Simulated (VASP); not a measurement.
Ga: single point with PBE

Crystal: Ga.

```xyz
4
Lattice="3.8910 -2.3429 0.0000 3.8910 2.3429 0.0000 0.0000 0.0000 4.6571" Properties=species:S:1:pos:R:3 pbc="T T T"
Ga    5.1584   -1.5479    1.1643
Ga    5.1584    1.5479    3.4928
Ga    2.6237    1.5479    3.4928
Ga    2.6237   -1.5479    1.1643
```

- Program: VASP 6.6.1
- Task: single point
- Functional: PBE
- Potentials or basis: VASP PAW PBE potentials, release 64 (Ga_d)
- Cutoff: 520 eV
- k mesh: 10 × 10 × 10
- Occupations: gaussian, width 0.1 eV
- Spin: no spin polarisation
- Dipole correction: no
- Further INCAR settings: ALGO = Fast; EDIFF = 1e-06; NBANDS = 34

```yaml
Pressure: 0.0 GPa
Band_gap_on_the_k_mesh: zero (bands 26 and 27 overlap by 0.77 eV)
```

Levels at points of the mesh, in eV from the Fermi level:
| k point | band 24 | band 25 | band 26 | band 27 | band 28 | band 29 |
| --- | --- | --- | --- | --- | --- | --- |
| (0.00, 0.00, 0.00) | -2.23 | -2.02 | -0.84 | 0.95 | 1.18 | 2.68 |
| (0.50, 0.00, 0.00) | -3.06 | -1.17 | -0.43 | -0.21 | -0.03 | 3.39 |
| (0.50, 0.50, 0.00) | -2.45 | -2.03 | -1.64 | 0.40 | 1.23 | 3.40 |
| (0.00, 0.00, 0.50) | -0.45 | -0.41 | -0.41 | 0.15 | 0.15 | 2.92 |
| (0.50, 0.00, 0.50) | -5.86 | -1.29 | -1.29 | 0.92 | 0.92 | 6.49 |
| (0.50, 0.50, 0.50) | -5.37 | -1.83 | -1.83 | 0.32 | 0.32 | 6.46 |

It took 9.3 min on 1 thread of Intel(R) Xeon(R) Platinum 8259CL CPU @ 2.50GHz (Skylake/Cascade Lake), on a shared host, peak memory 0.48 GiB.
